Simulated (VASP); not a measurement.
Set up this calculation in VASP 6.6.1, as the native input.

| Quantity | Value |
| --- | --- |
| Task | single point |
| Functional | PBEsol |
| Potentials or basis | VASP PAW PBE potentials, release 64 (W_sv) |
| Cutoff | 520 eV |
| k mesh | 28 × 28 × 28 |
| Occupations | gaussian, width 0.15 eV |
| Spin | no spin polarisation |
| Dipole correction | no |
| Further INCAR settings | ALGO = Fast; EDIFF = 1e-06; NBANDS = 13 |

The structure of W lies in POSCAR:

```
W
1.0
    0.0000000000      1.8316005150      2.3810806695
    1.8316005150      0.0000000000      2.3810806695
    1.8316005150      1.8316005150      0.0000000000
W
1
Direct
    0.0000000000      0.0000000000      0.0000000000
```

This cell differs from its parent crystal: ratio of the length along z to the lengths across it x 1.3, volume and fractional coordinates fixed.

One way to write it, as run:

INCAR

```
PREC = Accurate
ENCUT = 520
EDIFF = 1E-6
ISMEAR = 0
SIGMA = 0.15
LREAL = F
LASPH = T
NELM = 100
ALGO = Fast
ISIF = 2
LWAVE = F
LCHARG = F
GGA = PS
NBANDS = 13
```

KPOINTS

```
regular mesh
0
Gamma
  28 28 28
```

Potentials or basis: VASP PAW PBE potentials, release 64 (W_sv).

Run with:

```sh
$ cat potpaw_PBE.64/W_sv/POTCAR > POTCAR
$ mpirun -np 1 vasp_std > vasp.out
```

It gave:

| Quantity | Value |
| --- | --- |
| Pressure | 4.3 GPa |
| Band gap on the k mesh | zero (bands 7 and 8 overlap by 3.34 eV) |

Caveat: the stress differs along the axes, from -13 to 13 GPa; the PAW data sets were made with another functional, which shifts forces and pressure a little; spin-orbit coupling is left out, which moves the levels of the heavy elements.

It took 2.4 min on 1 thread of AMD EPYC 9R45 96-Core Processor (Zen 5), on a shared host, peak memory 0.38 GiB.
